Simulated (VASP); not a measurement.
# SnO2 in VASP: single point with r2SCAN

Aim: the single point of SnO2 with r2SCAN.

All numbers are computed with VASP 6.6.1; they aren't measurements. Logs are shortened: lines on timing, memory, paths and dates and some standing lists are left out, and cuts for length are marked.

## Step 1: The cell of the first run

The typed cell holds 6 atoms: a = 4.760 Å, b = 4.760 Å, c = 3.201 Å, α = 90.00°, β = 90.00°, γ = 90.00°.

## Step 2: Single point, r2SCAN

POSCAR

```
SnO2
1.0
    4.7598216056      0.0000101959     -0.0000004273
    0.0000101964      4.7601622966      0.0000023614
   -0.0000002874      0.0000015878      3.2005642927
Sn O
2 4
Direct
    0.5000002151      0.5000006028      0.5000009039
   -0.0000002124      0.0000006151      0.0000006939
    0.3058624243      0.3059564307      0.0000001730
    0.8058595701      0.1940432079      0.4999990499
    0.1941393582      0.8059562278      0.4999999395
    0.6941386445      0.6940429155     -0.0000007601
```

INCAR.step1

```
SYSTEM = SnO2
PREC     = Accurate       ! precision mode
ENCUT    = 520            ! plane-wave cutoff, eV
ISMEAR   = 0              ! smearing method
SIGMA    = 0.05           ! smearing width, eV
LREAL    = .False.        ! projectors in reciprocal space
LASPH    = .True.         ! aspherical terms in the spheres
NELM     = 60             ! most SCF steps
NBANDS   = 35             ! bands
GGA      = PE             ! functional
ALGO     = Normal         ! electronic algorithm
EDIFF    = 1E-4           ! SCF threshold, eV
LWAVE    = .True.         ! write WAVECAR
LCHARG   = .False.        ! write CHGCAR
```

INCAR.step2

```
SYSTEM = SnO2
PREC     = Accurate       ! precision mode
ENCUT    = 520            ! plane-wave cutoff, eV
EDIFF    = 1E-6           ! SCF threshold, eV
ISMEAR   = 0              ! smearing method
SIGMA    = 0.05           ! smearing width, eV
LREAL    = .False.        ! projectors in reciprocal space
LASPH    = .True.         ! aspherical terms in the spheres
NELM     = 60             ! most SCF steps
ALGO     = Normal         ! electronic algorithm
ISIF     = 2              ! what is computed and relaxed
LWAVE    = .False.        ! write WAVECAR
LCHARG   = .False.        ! write CHGCAR
METAGGA  = R2SCAN         ! meta-GGA
LMIXTAU  = .True.       
NBANDS   = 35             ! bands
ISTART   = 1
```

KPOINTS

```
Automatic mesh
0
Gamma
  6 6 8
  0 0 0
```

Potentials or basis: VASP PAW PBE potentials, release 64 (Sn_d, O).

Command:

```console
> cat potpaw_PBE.64/Sn_d/POTCAR potpaw_PBE.64/O/POTCAR > POTCAR
> cp INCAR.step1 INCAR
> mpirun -np 1 vasp_std > vasp.out
> cp INCAR.step2 INCAR
> mpirun -np 1 vasp_std > vasp.out
```

OUTCAR:

```text
SYSTEM = SnO2
   PREC = Accurate
   ENCUT = 520
   EDIFF = 1E-6
   ISMEAR = 0
   LREAL = .False.
   LASPH = .True.
   NELM = 60
   ISIF = 2
   METAGGA = R2SCAN
   ISTART = 1

 ion  position               nearest neighbor table
   1  0.500  0.500  0.500-   5 2.06   4 2.06   6 2.07   3 2.07   6 2.07   3 2.07   2 3.73   2 3.73
                             2 3.73   2 3.73   2 3.73   2 3.73   2 3.73   2 3.73
   2  1.000  0.000  0.000-   3 2.06   6 2.06   4 2.07   5 2.07   4 2.07   5 2.07   1 3.73   1 3.73
                             1 3.73   1 3.73   1 3.73   1 3.73   1 3.73   1 3.73
   3  0.306  0.306  0.000-   2 2.06   1 2.07   1 2.07
   4  0.806  0.194  0.500-   1 2.06   2 2.07   2 2.07
   5  0.194  0.806  0.500-   1 2.06   2 2.07   2 2.07
   6  0.694  0.694  1.000-   2 2.06   1 2.07   1 2.07

  LATTYP: Found a simple orthorhombic cell.
 ALAT       =     3.2005642927
 B/A-ratio  =     1.4871819999
 C/A-ratio  =     1.4872884471

  Lattice vectors:

 A1 = (  -0.0000002874,   0.0000015878,   3.2005642927)
 A2 = (   4.7598216056,   0.0000101959,  -0.0000004273)
 A3 = (   0.0000101964,   4.7601622966,   0.0000023614)

Analysis of symmetry for initial positions (statically):
=====================================================================
 Subroutine PRICEL returns:
 Original cell was already a primitive cell.

 Routine SETGRP: Setting up the symmetry group for a
 simple orthorhombic supercell.

 Subroutine GETGRP returns: Found  8 space group operations
 (whereof  4 operations were pure point group operations)
 out of a pool of  8 trial point group operations.

The static configuration has the point symmetry C_2h.
 The point group associated with its full space group is D_2h.

Analysis of symmetry for dynamics (positions and initial velocities):
=====================================================================
 Subroutine PRICEL returns:
 Original cell was already a primitive cell.

 Routine SETGRP: Setting up the symmetry group for a
 simple orthorhombic supercell.

 Subroutine GETGRP returns: Found  8 space group operations
 (whereof  4 operations were pure point group operations)
 out of a pool of  8 trial point group operations.

The dynamic configuration has the point symmetry C_2h.
 The point group associated with its full space group is D_2h.

 Subroutine INISYM returns: Found  8 space group operations
 (whereof  4 operations are pure point group operations),
 and found     1 'primitive' translations

----------------------------------------------------------------------------------------

                                     Primitive cell

  volume of cell :      72.5169

  direct lattice vectors                    reciprocal lattice vectors
     4.759821606  0.000010196 -0.000000427     0.210091907 -0.000000450  0.000000019
     0.000010196  4.760162297  0.000002361    -0.000000450  0.210076871 -0.000000104
    -0.000000287  0.000001588  3.200564293     0.000000028 -0.000000155  0.312444903

  length of vectors
     4.759821606  4.760162297  3.200564293     0.210091907  0.210076871  0.312444903

  position of ions in fractional coordinates (direct lattice)
     0.500000215  0.500000603  0.500000904
     0.999999788  0.000000615  0.000000694
     0.305862424  0.305956431  0.000000173
     0.805859570  0.194043208  0.499999050
     0.194139358  0.805956228  0.499999940
     0.694138645  0.694042915  0.999999240

  ion indices of the primitive-cell ions
   primitive index   ion index
                 1           1
                 2           2
                 3           3
                 4           4
                 5           5
                 6           6

----------------------------------------------------------------------------------------

 KPOINTS: Automatic mesh

Automatic generation of k-mesh.
 Grid dimensions read from file:
 generate k-points for:    6    6    8

 Generating k-lattice:

  Cartesian coordinates                     Fractional coordinates (reciprocal lattice)
     0.035015318 -0.000000075  0.000000003     0.166666667  0.000000000  0.000000000
    -0.000000075  0.035012812 -0.000000017     0.000000000  0.166666667  0.000000000
     0.000000004 -0.000000019  0.039055613     0.000000000  0.000000000  0.125000000

  Length of vectors
     0.035015318  0.035012812  0.039055613

  Shift w.r.t. Gamma in fractional coordinates (k-lattice)
     0.000000000  0.000000000  0.000000000

 Subroutine IBZKPT returns following result:
 ===========================================

 Found     80 irreducible k-points:

 Following reciprocal coordinates:
            Coordinates               Weight
  0.000000  0.000000  0.000000      1.000000
  0.166667 -0.000000  0.000000      2.000000
  0.333333  0.000000  0.000000      2.000000
  0.500000  0.000000  0.000000      1.000000
 -0.000000  0.166667  0.000000      2.000000
  0.166667  0.166667  0.000000      4.000000
[... 16 lines left out ...]
  0.333333  0.166667  0.125000      8.000000
  0.500000  0.166667  0.125000      4.000000
 [... further k-points ...]
   k-points           NKPTS =     80   k-points in BZ     NKDIM =     80   number of bands    NBANDS=     35
   number of dos      NEDOS =    301   number of ions     NIONS =      6
   total plane-waves  NPLWV =  31104
   dimension x,y,z NGX =    36 NGY =   36 NGZ =   24
   dimension x,y,z NGXF=    72 NGYF=   72 NGZF=   48
   ions per type =               2   4
   NGX,Y,Z   is equivalent  to a cutoff of  12.57, 12.57, 12.47 a.u.
   NGXF,Y,Z  is equivalent  to a cutoff of  25.15, 25.15, 24.93 a.u.
 SYSTEM =  SnO2
   PREC   = accura    normal or accurate (medium, high low for compatibility)
   ISTART =      1    job   : 0-new  1-cont  2-samecut
   ICHARG =      0    charge: 1-file 2-atom 10-const
   ISPIN  =      1    spin polarized calculation?
   LNONCOLLINEAR =      F non collinear calculations
   LSORBIT =      F    spin-orbit coupling
   LASPH  =      T    aspherical Exc in radial PAW
   ENCUT  =  520.0 eV  38.22 Ry    6.18 a.u.   8.85  8.85  5.95*2*pi/ulx,y,z
   NELM   =     60;   NELMIN=  2; NELMDL=  0     # of ELM steps
   EDIFF  = 0.1E-05   stopping-criterion for ELM
   LREAL  =      F    real-space projection
   EDIFFG = 0.1E-04   stopping-criterion for IOM
   NSW    =      0    number of steps for IOM
   IBRION =     -1    ionic relax: 0-MD 1-quasi-New 2-CG
   NFREE  =      0    steps in history (QN), initial steepest desc. (CG)
   ISIF   =      2    stress and relaxation
   ISYM   =      2    0-nonsym 1-usesym 2-fastsym
   POTIM  = 0.5000    time-step for ionic-motion
   TEBEG  =    0.0;   TEEND  =   0.0 temperature during run
   PSTRESS=    0.0 pullay stress
   NELECT =      52.0000    total number of electrons
   NUPDOWN=      -1.0000    fix difference up-down
   EMIN   =  10.00;   EMAX   =-10.00  energy-range for DOS
   EFERMI =   0.00;   METHOD = LEGACY
   ISMEAR =     0;   SIGMA  =   0.05  broadening in eV -4-tet -1-fermi 0-gaus
   EFERMI_NEDOS =   21; number of points for ismear=-14 and -15
   IALGO  =     38    algorithm
   IMIX   =      4    mixing-type and parameters
     AMIX     =   0.40;   BMIX     =  1.00
     AMIX_MAG =   1.60;   BMIX_MAG =  1.00
  volume/ion in A,a.u.               =      12.09        81.56
  Fermi-wavevector in a.u.,A,eV,Ry     =   1.465310  2.769035 29.213537  2.147134
  Thomas-Fermi vector in A             =   2.581182
   LORBIT       =      0    0 simple, 1 ext, 2 COOP (PROOUT), +10 PAW based schemes
   METAGGA = R2SCAN    functional components
   LHFCALC =     F    Hartree Fock is set to
   AEXX    =    0.0000 exact exchange contribution
   IVDW    =     0    specifies the selected vdW correction
   LEPSILON=     F    determine dielectric tensor
   LRPA    =     F    only Hartree local field effects (RPA)
 non-spin polarized calculation
 Gauss-broadening in eV      SIGMA  =   0.05
  energy-cutoff  :      520.00
  volume of cell :       72.52
 maximum number of plane-waves:      1992
 NGX is ok and might be reduce to    36

 number of electron      52.0000003 magnetization

 Free energy of the ion-electron system (eV)
  ---------------------------------------------------
  ext. energy  EPLUGINS =         0.00000000
  ---------------------------------------------------
  free energy    TOTEN  =       -84.62951897 eV

  energy without entropy =      -84.62951897  energy(sigma->0) =      -84.62951897

 E-fermi :   5.8694     XC(G=0): -11.9697

 val. band max:        5.5579361242   @ k =   0.0000   0.0000   0.0000
 cond. band min:       7.3527831623   @ k =   0.0000   0.0000   0.0000
 fundamental gap:      1.7948470380
 Fermi energy:         5.8694056970

 k-point     1 :       0.0000    0.0000    0.0000
  band No.  band energies     occupation
      1     -16.1794      2.00000
      2     -15.2662      2.00000
      3     -14.9660      2.00000
      4     -14.9656      2.00000
      5     -14.9434      2.00000
      6     -14.9047      2.00000
[... 27 lines left out ...]
     34      18.6558      0.00000
     35      18.9991      0.00000

 k-point     2 :       0.1667   -0.0000    0.0000
  band No.  band energies     occupation
      1     -16.1322      2.00000
      2     -15.3255      2.00000
      3     -14.9644      2.00000
      4     -14.9640      2.00000
      5     -14.9453      2.00000
      6     -14.9445      2.00000
[... 27 lines left out ...]
     34      18.6192      0.00000
     35      18.9460      0.00000

 k-point     3 :       0.3333    0.0000    0.0000
  band No.  band energies     occupation
      1     -15.9942      2.00000
      2     -15.5250      2.00000
      3     -14.9706      2.00000
      4     -14.9610      2.00000
      5     -14.9606      2.00000
      6     -14.9516      2.00000
[... 27 lines left out ...]
     34      18.6133      0.00000
     35      18.8842      0.00000
[... 723 lines left out ...]
 k-point    23 :       0.3333    0.1667    0.1250
  band No.  band energies     occupation
      1     -15.9272      2.00000
      2     -15.5652      2.00000
      3     -15.1532      2.00000
      4     -15.1392      2.00000
      5     -14.9048      2.00000
      6     -14.8794      2.00000
[... 27 lines left out ...]
     34      18.6555      0.00000
     35      18.7940      0.00000

 k-point    24 :       0.5000    0.1667    0.1250
  band No.  band energies     occupation
      1     -15.7661      2.00000
      2     -15.7657      2.00000
      3     -15.1478      2.00000
      4     -15.1475      2.00000
      5     -14.8913      2.00000
      6     -14.8910      2.00000
[... 27 lines left out ...]
     34      18.7084      0.00000
     35      19.0382      0.00000

 [... further k-points ...]

------------------------ aborting loop because EDIFF is reached ----------------------------------------

  FORCE on cell =-STRESS in cart. coord.  units (eV):
  Direction    XX          YY          ZZ          XY          YZ          ZX
  --------------------------------------------------------------------------------------
  -------------------------------------------------------------------------------------
  Total        0.4207642      0.4198022      0.6595717      0.0000018      0.0000005     -0.0000001
  in kB        9.2963042      9.2750505     14.5724835      0.0000398      0.0000118     -0.0000021
  external PRESSURE =      11.0479461 kB  Pullay stress =       0.0000000 kB

 VOLUME and BASIS-vectors are now :
 -----------------------------------------------------------------------------
  energy-cutoff  :      520.00
  volume of cell :       72.52
      direct lattice vectors                 reciprocal lattice vectors
     4.759821606  0.000010196 -0.000000427     0.210091907 -0.000000450  0.000000019
     0.000010196  4.760162297  0.000002361    -0.000000450  0.210076871 -0.000000104
    -0.000000287  0.000001588  3.200564293     0.000000028 -0.000000155  0.312444903

 POSITION                                       TOTAL-FORCE (eV/Angst)
 -----------------------------------------------------------------------------------
      2.37992      2.38009      1.60029         0.000000     -0.000000      0.000000
      4.75982      0.00001      0.00000         0.000000      0.000000      0.000000
      1.45585      1.45641      0.00000        -0.019688     -0.019932     -0.000000
      3.83575      0.92369      1.60028        -0.019688      0.019932      0.000000
      0.92408      3.83649      1.60028         0.019688     -0.019932     -0.000000
      3.30398      3.30377      3.20056         0.019688      0.019932      0.000000
 -----------------------------------------------------------------------------------
    total drift:                               -0.009121      0.017374      0.010220

  FREE ENERGIE OF THE ION-ELECTRON SYSTEM (eV)
  ---------------------------------------------------
  free  energy   TOTEN  =       -84.6295189727 eV

  energy  without entropy=      -84.6295189727  energy(sigma->0) =      -84.62951897
```

It took 5.4 min on 1 thread of Intel Xeon 6975P-C (Granite Rapids), shared host; peak memory 0.29 GiB.

What came out:

| Quantity | Value |
| --- | --- |
| Free energy | -84.6295 eV |
| Pressure | 1.1 GPa |
| Largest force | 0.028 eV/Å |
| Band gap on the k mesh | 1.79 eV |

Forces on the atoms (eV/Å):
```
Sn   0.000  0.000  0.000
Sn   0.000  0.000  0.000
O   -0.020 -0.020  0.000
O   -0.020  0.020  0.000
O    0.020 -0.020  0.000
O    0.020  0.020  0.000
```

Caveat: the PAW data sets were made with another functional, which shifts forces and pressure a little; spin-orbit coupling is left out, which moves the levels of the heavy elements.
